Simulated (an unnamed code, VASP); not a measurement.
# Te: VASP beside the unnamed code

Contents of INCAR:

```
PREC     = Accurate       # precision mode
ENCUT    = 600            # plane-wave cutoff, eV
EDIFF    = 1E-7           # SCF threshold, eV
ISMEAR   = -1             # smearing method
SIGMA    = 0.05           # smearing width, eV
LREAL    = F              # projectors in reciprocal space
LASPH    = T              # aspherical terms in the spheres
NELM     = 80             # most SCF steps
ALGO     = Normal         # electronic algorithm
ISIF     = 3              # what is computed and relaxed
LWAVE    = F              # write WAVECAR
LCHARG   = F              # write CHGCAR
GGA      = PE             # functional
IBRION   = 2              # ionic algorithm
NSW      = 100            # ionic steps
EDIFFG   = -0.005         # ionic threshold
```

Contents of KPOINTS:

```
regular mesh
0
Gamma
  14 14 14
```

Contents of POSCAR:

```
Te
1.0
    0.0000000000      2.0237150019      2.0237150019
    2.0237150019      0.0000000000      2.0237150019
    2.0237150019      2.0237150019      0.0000000000
Te
1
Direct
    0.0000000000      0.0000000000      0.0000000000
```

Input for the unnamed code:

```yaml
crystal:
  lattice:
    - [0.0, 2.0237150019, 2.0237150019]
    - [2.0237150019, 0.0, 2.0237150019]
    - [2.0237150019, 2.0237150019, 0.0]
  atoms:
    - { symbol: Te, position: [0.0, 0.0, 0.0] }
kpoints:
  mp_grid: { grid: [14, 14, 14] }
scf:
  occupations: { method: fermi_dirac, width: 0.05 }
hamiltonian:
  xc: pbe
  pseudopotentials: { kind: paw }
output:
  forces: true
  stress: true
relax:
  f_tol: 0.005
  max_steps: 80
  cell: {}
```

Alike in both runs: task relaxation of cell and atoms; functional PBE; k mesh 14 × 14 × 14; occupations fermi-dirac, width 0.05 eV; no spin polarisation.

```csv
,VASP,unnamed code
version,VASP 6.6.1,unnamed code
potentials or method,"VASP PAW PBE potentials, release 64 (Te)","PAW with the unnamed code's default frozen-core files, scalar-relativistic"
plane-wave cutoff (eV),600,420
valence electrons in the cell,6,16
```

```tsv
	VASP	unnamed code	unnamed code less VASP
relaxed volume (Å³/atom)	28.18	28.24	+0.062
relaxed length of the cell vector where the two differ most in proportion (Å)	3.416	3.418	+0.0025
```

VASP's potentials hold 6 valence electrons a cell and the unnamed code's 16, so a difference there can come from the potentials and not from the codes.

Neither program's run includes spin-orbit coupling. Noted on VASP's run: the volume moved by over 15 %.
